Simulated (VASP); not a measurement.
# CdO (Fm-3m) in VASP: notebook, part 2 of 2

VASP 6.6.1.

### 3 Single point, PBE+D3(BJ)

This run uses another cell than the first one, of 13.49 Å³/atom.

INCAR reads:

```
SYSTEM = CdO
ALGO = Normal
EDIFF = 1E-6
ENCUT = 700
GGA = PE
GGA_COMPAT = .False.
ISIF = 2
ISMEAR = -1
IVDW = 12
LASPH = .True.
LCHARG = .True.
LELF = .True.
LREAL = .False.
LVHAR = .True.
LWAVE = .False.
NBANDS = 20
NELM = 120
PREC = Accurate
SIGMA = 0.05
```

KPOINTS reads:

```
k-points
0
Gamma
  10 10 10
  0 0 0
```

POSCAR reads:

```
CdO
1.0
    0.0000000000      2.3804180193      2.3804180193
    2.3804180193      0.0000000000      2.3804180193
    2.3804180193      2.3804180193      0.0000000000
Cd O
1 1
Direct
    0.0000000000      0.0000000000      0.0000000000
    0.5000000000      0.5000000000      0.5000000000
```

Potentials or basis: VASP PAW PBE potentials, release 64 (Cd_sv_GW, O).

Started as:

```sh
$ cat potpaw_PBE.64/Cd_sv_GW/POTCAR potpaw_PBE.64/O/POTCAR > POTCAR
$ mpirun -np 1 vasp_std > vasp.out
```

OUTCAR:

```text
SYSTEM = CdO
   EDIFF = 1E-6
   ENCUT = 700
   GGA = PE
   ISIF = 2
   ISMEAR = -1
   IVDW = 12
   LASPH = .True.
   LREAL = .False.
   NELM = 120
   PREC = Accurate
 IVDW          = 12

 ion  position               nearest neighbor table
   1  0.000  0.000  0.000-
   2  0.500  0.500  0.500-

  LATTYP: Found a face centered cubic cell.
 ALAT       =     4.7608360386

  Lattice vectors:

 A1 = (   0.0000000000,   2.3804180193,   2.3804180193)
 A2 = (   2.3804180193,   0.0000000000,   2.3804180193)
[... 737 lines left out ...]
------------------------ aborting loop because EDIFF is reached ----------------------------------------

 Edisp (eV)   -0.56543

 E8    (eV) :    -0.2272

  FORCE on cell =-STRESS in cart. coord.  units (eV):
  Direction    XX          YY          ZZ          XY          YZ          ZX
  --------------------------------------------------------------------------------------
  -------------------------------------------------------------------------------------
  Total      -0.49922    -0.49922    -0.49922    -0.00000    -0.00000    -0.00000
  in kB     -29.64921   -29.64921   -29.64921    -0.00000    -0.00000    -0.00000
  external pressure =      -29.65 kB  Pullay stress =        0.00 kB

 VOLUME and BASIS-vectors are now :
 -----------------------------------------------------------------------------
  energy-cutoff  :      700.00
  volume of cell :       26.98
      direct lattice vectors                 reciprocal lattice vectors
     0.000000000  2.380418019  2.380418019    -0.210047141  0.210047141  0.210047141
     2.380418019  0.000000000  2.380418019     0.210047141 -0.210047141  0.210047141
     2.380418019  2.380418019  0.000000000     0.210047141  0.210047141 -0.210047141

 POSITION                                       TOTAL-FORCE (eV/Angst)
 -----------------------------------------------------------------------------------
      0.00000      0.00000      0.00000        -0.000000     -0.000000     -0.000000
      2.38042      2.38042      2.38042         0.000000      0.000000      0.000000
 -----------------------------------------------------------------------------------
    total drift:                                0.000000      0.000000      0.000000

  FREE ENERGIE OF THE ION-ELECTRON SYSTEM (eV)
  ---------------------------------------------------
  free  energy   TOTEN  =        -8.3997487241 eV

  energy  without entropy=       -8.3992000004  energy(sigma->0) =       -8.39947436
```

stdout:

```text
POSCAR found type information on POSCAR CdO
 POSCAR found :  2 types and       2 ions
 scaLAPACK will be used
 LDA part: xc-table for (Slater+PW92), standard interpolation
 POSCAR, INCAR and KPOINTS ok, starting setup
 FFT: planning ... GRIDC
 FFT: planning ... GRID_SOFT
 FFT: planning ... GRID
 WAVECAR not read
 entering main loop
```

It took 57 s on 1 thread of Intel Xeon Platinum 8259CL at 2.50GHz (Skylake/Cascade Lake), shared host; peak memory 0.22 GiB.

Results:

```yaml
Free_energy: -8.3997 eV
Pressure: -3.0 GPa
Band_gap_on_the_k_mesh: zero (bands 13 and 14 overlap by 0.48 eV)
Dispersion_energy_per_atom: -0.283 eV
```

Levels at points of the mesh, in eV from the Fermi level:
```csv
k point,band 9,band 10,band 11,band 12,band 13,band 14,band 15,band 16,band 17,band 18
"(0.00, 0.00, 0.00)",-6.53,-6.53,-1.38,-1.38,-1.38,-0.65,14.33,16.59,16.59,16.59
"(0.50, 0.00, 0.00)",-6.30,-6.30,-3.88,-0.17,-0.17,4.25,6.88,11.53,11.53,17.20
"(0.50, 0.50, 0.00)",-6.18,-5.92,-4.21,-2.30,-2.30,3.57,8.19,10.92,12.82,12.82
```

Caveat: semilocal functionals underestimate gaps, and a narrow one can read as zero.

### 4 Single point, BLYP

This run uses another cell than the first one, of 12.45 Å³/atom.

INCAR reads:

```
AGGAC = 1.0
AGGAX = 1.0
ALDAC = 0.0
ALDAX = 1.0
ALGO = Normal
EDIFF = 1E-6
ENCUT = 700
GGA = B5
GGA_COMPAT = F
ISIF = 2
ISMEAR = -1
LASPH = T
LCHARG = F
LREAL = F
LWAVE = F
NBANDS = 20
NELM = 120
PREC = Accurate
SIGMA = 0.05
```

KPOINTS reads:

```
k-points
0
Gamma
  10 10 10
```

POSCAR reads:

```
CdO
1.0
    0.0000000000      2.3177461075      2.3177461075
    2.3177461075      0.0000000000      2.3177461075
    2.3177461075      2.3177461075      0.0000000000
Cd O
1 1
Direct
    0.0000000000      0.0000000000      0.0000000000
    0.5000000000      0.5000000000      0.5000000000
```

Started as:

```sh
$ cat potpaw_PBE.64/Cd_sv_GW/POTCAR potpaw_PBE.64/O/POTCAR > POTCAR
$ mpirun -np 1 vasp_std > vasp.out
```

Wall time 45 s (1 thread of Intel Xeon Platinum 8488C (Sapphire Rapids), shared host); peak memory 0.19 GiB.

Results (log left out):

| Item | Value |
| --- | --- |
| Free energy | -6.8880 eV |
| Pressure | 19.2 GPa |
| Band gap on the k mesh | zero (bands 13 and 14 overlap by 0.16 eV) |

Levels at points of the mesh, in eV from the Fermi level:
| k point | band 10 | band 11 | band 12 | band 13 | band 14 | band 15 | band 16 | band 17 |
| --- | --- | --- | --- | --- | --- | --- | --- | --- |
| (0.00, 0.00, 0.00) | -6.69 | -1.67 | -1.67 | -1.67 | -0.32 | 14.92 | 17.43 | 17.43 |
| (0.50, 0.00, 0.00) | -6.42 | -4.06 | -0.16 | -0.16 | 4.58 | 7.45 | 12.00 | 12.00 |
| (0.50, 0.50, 0.00) | -5.88 | -4.66 | -2.65 | -2.65 | 3.89 | 8.72 | 11.67 | 13.55 |

Caveat: the cell stands under pressure; semilocal functionals underestimate gaps, and a narrow one can read as zero; the PAW data sets were made with another functional, which shifts forces and pressure a little.

### 5 Single point, revPBE+D4

This run uses another cell than the first one, of 13.23 Å³/atom.

INCAR reads:

```
SYSTEM = CdO
ALGO = Normal ; EDIFF = 1E-6
ENCUT = 700 ; GGA = RE
GGA_COMPAT = .FALSE. ; ISIF = 2
ISMEAR = -1 ; IVDW = 13
LASPH = .TRUE. ; LCHARG = .TRUE.
LELF = .TRUE. ; LREAL = .FALSE.
LVHAR = .TRUE. ; LWAVE = .FALSE.
NBANDS = 20 ; NELM = 120
PREC = Accurate ; SIGMA = 0.05
```

KPOINTS reads:

```
k-points
0
G
  10 10 10
  0 0 0
```

POSCAR reads:

```
CdO
1.0
    0.0000000000      2.3650600561      2.3650600561
    2.3650600561      0.0000000000      2.3650600561
    2.3650600561      2.3650600561      0.0000000000
Cd O
1 1
Direct
    0.0000000000      0.0000000000      0.0000000000
    0.5000000000      0.5000000000      0.5000000000
```

Started as:

```sh
$ cat potpaw_PBE.64/Cd_sv_GW/POTCAR potpaw_PBE.64/O/POTCAR > POTCAR
$ mpirun -np 1 vasp_std > vasp.out
```

Run time: 38 s. Hardware: 1 thread of AMD EPYC 7R13 (Zen 3), shared host; peak memory 0.18 GiB.

Results (log left out):

| Item | Value |
| --- | --- |
| Free energy | -8.2833 eV |
| Pressure | -0.3 GPa |
| Band gap on the k mesh | zero (bands 13 and 14 overlap by 0.39 eV) |
| Dispersion energy per atom | -0.579 eV |

Levels at points of the mesh, in eV from the Fermi level:
```
           k point  band 11  band 12  band 13  band 14  band 15  band 16
(0.00, 0.00, 0.00)    -1.44    -1.44    -1.44    -0.56    14.42    16.78
(0.50, 0.00, 0.00)    -3.91    -0.17    -0.17     4.34     7.09    11.71
(0.50, 0.50, 0.00)    -4.31    -2.37    -2.37     3.74     8.35    11.04
```

Caveat: semilocal functionals underestimate gaps, and a narrow one can read as zero; the PAW data sets were made with another functional, which shifts forces and pressure a little.

### 6 Overview

```tsv
level	cell	gap on the mesh (eV)	pressure (GPa)
BLYP	a = 3.388 Å, angles 60.0°, 2 atoms	none	3.1
PBE+D3(BJ)	a = 3.366 Å, angles 60.0°, 2 atoms	none	-3.0
BLYP	a = 3.278 Å, angles 60.0°, 2 atoms	none	19.2
revPBE+D4	a = 3.345 Å, angles 60.0°, 2 atoms	none	-0.3
```

Alike in all rows: task single point; potentials or basis VASP PAW PBE potentials, release 64 (Cd_sv_GW, O); no spin polarisation; k mesh 10 × 10 × 10; cutoff (eV) 700; smearing fermi-dirac 0.05 eV.

Caveats: semilocal functionals underestimate gaps, and a narrow one can read as zero; the PAW data sets were made with another functional, which shifts forces and pressure a little (at least some runs); the cell stands under pressure (at least some runs).

Absolute energies hang on the potentials; compare differences alone.
